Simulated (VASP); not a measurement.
# NbC (Niobocarbide): single point with BLYP

The system is NbC (Niobocarbide).

```
CELL_PARAMETERS angstrom
0.00000 2.23455 2.23455
2.23455 0.00000 2.23455
2.23455 2.23455 0.00000
ATOMIC_POSITIONS crystal
Nb 0.00000 0.00000 0.00000
C 0.50000 0.50000 0.50000
```

| Item | Value |
| --- | --- |
| Program | VASP 6.6.1 |
| Task | single point |
| Functional | BLYP |
| Potentials or basis | VASP PAW PBE potentials, release 64 (Nb_sv, C) |
| Cutoff | 600 eV |
| k mesh | 10 × 10 × 10 |
| Occupations | fermi-dirac, width 0.05 eV |
| Spin | no spin polarisation |
| Dipole correction | no |
| Further INCAR settings | ALGO = Normal; EDIFF = 1e-06; NBANDS = 16 |

* Pressure: 13.9 GPa

Levels at points of the mesh, in eV from the Fermi level:
| k point | band 5 | band 6 | band 7 | band 8 | band 9 | band 10 | band 11 | band 12 | band 13 | band 14 |
| --- | --- | --- | --- | --- | --- | --- | --- | --- | --- | --- |
| (0.00, 0.00, 0.00) | -13.25 | -1.23 | -1.23 | -1.23 | -0.20 | -0.20 | -0.20 | 0.40 | 0.40 | 7.91 |
| (0.50, 0.00, 0.00) | -9.69 | -7.33 | -5.05 | -5.05 | 2.11 | 2.11 | 3.55 | 6.24 | 8.83 | 8.83 |
| (0.50, 0.50, 0.00) | -12.01 | -3.98 | -3.64 | -1.24 | -1.24 | 1.99 | 3.18 | 3.18 | 6.42 | 10.23 |

Wall time 17 s on 1 thread of Intel(R) Xeon(R) 6975P-C (Granite Rapids), on a shared host, peak memory 0.16 GiB.

Caveat: the PAW data sets were made with another functional, which shifts forces and pressure a little.
